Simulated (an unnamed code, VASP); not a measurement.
# TaSi3: VASP beside the unnamed code

```
CELL_PARAMETERS angstrom
0.00000 3.12993 3.12993
3.12993 0.00000 3.12993
3.12993 3.12993 0.00000
ATOMIC_POSITIONS crystal
Ta 0.00000 0.00000 0.00000
Si 0.50000 0.50000 0.50000
Si 0.25000 0.25000 0.25000
Si 0.75000 0.75000 0.75000
```

Alike in both runs: functional PBE; k mesh 12 × 12 × 12; occupations gaussian, width 0.1 eV; no spin polarisation.

The unnamed code relaxed the structure, and its values are those at the end. VASP's run is a single point on that final structure, the one shown.

```csv
,VASP,unnamed code
version,VASP 6.6.1,unnamed code
potentials or method,"VASP PAW PBE potentials, release 64 (Ta_pv, Si), cutoff 500 eV","scalar-relativistic, plane waves, PAW"
valence electrons in the cell,23,25
```

|  | VASP | unnamed code | unnamed code less VASP |
| --- | --- | --- | --- |
| gap on the k mesh at the Fermi level (eV) | none | none | - |
| pressure (GPa) | 0.0 | 0.0 | -0.02 |

A gap of «none» marks a metal or a gap that the smearing closes. With one functional, cell and mesh, what is left measures potentials, basis and numerics. VASP's potentials hold 23 valence electrons a cell and the unnamed code's 25, so a difference there can come from the potentials and not from the codes.

Spin-orbit coupling is off throughout.

Time and hardware:

|  | VASP | unnamed code |
| --- | --- | --- |
| wall time | not given | 18 s |
| run on | 1 core | 1 thread |
| processor | Intel Xeon 8259CL | Arm Neoverse V1 |
| launch command | `mpirun -np 1 vasp_std > vasp.out` | `dft run input.yaml --threads 1 --pin off --max-ram 2560MiB --backend cpu --events-out ev --progress --plain --runs-dir out` |

Each time is that of a single run on a shared host, so it is rough. The unnamed code's time covers its whole relaxation, of 4 steps. The unnamed code was a development build.
